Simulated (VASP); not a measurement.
A run of VASP 6.6.1 is set up as follows.

Contents of INCAR:

```
SYSTEM = LuSi2Au2
  PREC = Accurate
  ENCUT = 600
  EDIFF = 1E-6
  ISMEAR = -1
  SIGMA = 0.1
  LREAL = .False.
  LASPH = .True.
  NELM = 120
  ALGO = Normal
  ISIF = 2
  LWAVE = .False.
  LCHARG = .False.
  GGA = PE
  NBANDS = 36
  GGA_COMPAT = .False.
```

KPOINTS

```
regular mesh
0
Gamma
  5 5 5
  0 0 0
```

POSCAR

```
LuSi2Au2
1.0
    0.0000000000      4.2492040000      0.0000000000
    4.2492040000      0.0000000000      0.0000000000
    2.1246020000      2.1246020000     -4.9371720000
Au Lu Si
2 1 2
Direct
    0.7500000000      0.2500000000      0.5000000000
    0.2500000000      0.7500000000      0.5000000000
    0.0000000000      0.0000000000      0.0000000000
    0.3750000000      0.3750000000      0.2500000000
    0.6250000000      0.6250000000      0.7500000000
```

Potentials or basis: VASP PAW PBE potentials, release 64 (Au, Lu, Si).

Launch:

```console
$ cat potpaw_PBE.64/Au/POTCAR potpaw_PBE.64/Lu/POTCAR potpaw_PBE.64/Si/POTCAR > POTCAR
$ mpirun -np 1 vasp_std > vasp.out
```

What does it give for the pressure?

6.5 GPa.

What does it give for the largest force?

2.322 eV/Å.

Forces on the atoms (eV/Å):
```
Au   0.000  0.000  0.000
Au   0.000  0.000  0.000
Lu   0.000  0.000  0.000
Si   0.000  0.000  2.322
Si   0.000  0.000 -2.322
```

Caveat: the stress differs along the axes, from 2 to 9 GPa; forces of over 1 eV/Å act on the atoms, so gaps and moduli don't describe the material at rest.

Timing: the PBE single point behind this (5 atoms in its input) took 70 s of wall time on one MPI rank of Intel Xeon 8481C. The host was shared with other jobs.
